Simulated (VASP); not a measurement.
Wanted: the native input for a VASP 6.6.1 run.

```yaml
Task: single point
Functional: PBEsol
Potentials_or_basis: VASP PAW PBE potentials, release 64 (Ti_sv, N)
Cutoff: 600 eV
k_mesh: 8 × 8 × 8
Occupations: fermi-dirac, width 0.0005 eV
Spin: collinear spin
Starting_moments: "[1.0, 0.0] μB"
Hubbard_terms: Ti d U = 3.0 eV
Dipole_correction: no
Further_INCAR_settings: ALGO = Normal; EDIFF = 1e-06; NBANDS = 20
```

The structure of TiN lies in POSCAR:

```
TiN
1.0
    0.0000000000      2.1205000000      2.1205000000
    2.1205000000      0.0000000000      2.1205000000
    2.1205000000      2.1205000000      0.0000000000
Ti N
1 1
Direct
    0.0000000000      0.0000000000      0.0000000000
    0.5000000000      0.5000000000      0.5000000000
```

These files were run (other wordings do the same):

INCAR

```
SYSTEM = TiN
  PREC = Accurate
  ENCUT = 600
  EDIFF = 1E-6
  ISMEAR = -1
  SIGMA = 5E-4
  LREAL = .False.
  LASPH = .True.
  NELM = 200
  ALGO = Normal
  ISIF = 2
  LWAVE = .False.
  LCHARG = .True.
  ISPIN = 2
  MAGMOM = 1 0
  LORBIT = 11
  LMAXMIX = 4
  LDAU = .True.
  LDAUTYPE = 2
  LDAUL = 2 -1
  LDAUU = 3 0
  LDAUJ = 0 0
  LDAUPRINT = 1
  GGA = PS
  LELF = .True.
  LVHAR = .True.
  NBANDS = 20
  GGA_COMPAT = .False.
```

KPOINTS

```
regular mesh
0
Gamma
  8 8 8
  0 0 0
```

Potentials or basis: VASP PAW PBE potentials, release 64 (Ti_sv, N).

Command:

```console
$ cat potpaw_PBE.64/Ti_sv/POTCAR potpaw_PBE.64/N/POTCAR > POTCAR
$ mpirun -np 1 vasp_std > vasp.out
```

It gave:

- Pressure: 2.5 GPa
- Net moment: 0.17 μB per cell
- Site moments: Ti +0.13; N +0.01 μB
- Valence electrons inside the program's atomic spheres: Ti 10.32; N 3.74

Caveat: a moment this small can come from the mesh or the smearing; the PAW data sets were made with another functional, which shifts forces and pressure a little.

It took 30 s on 1 thread of Intel Xeon 8481C, on a shared host, peak memory 0.16 GiB.
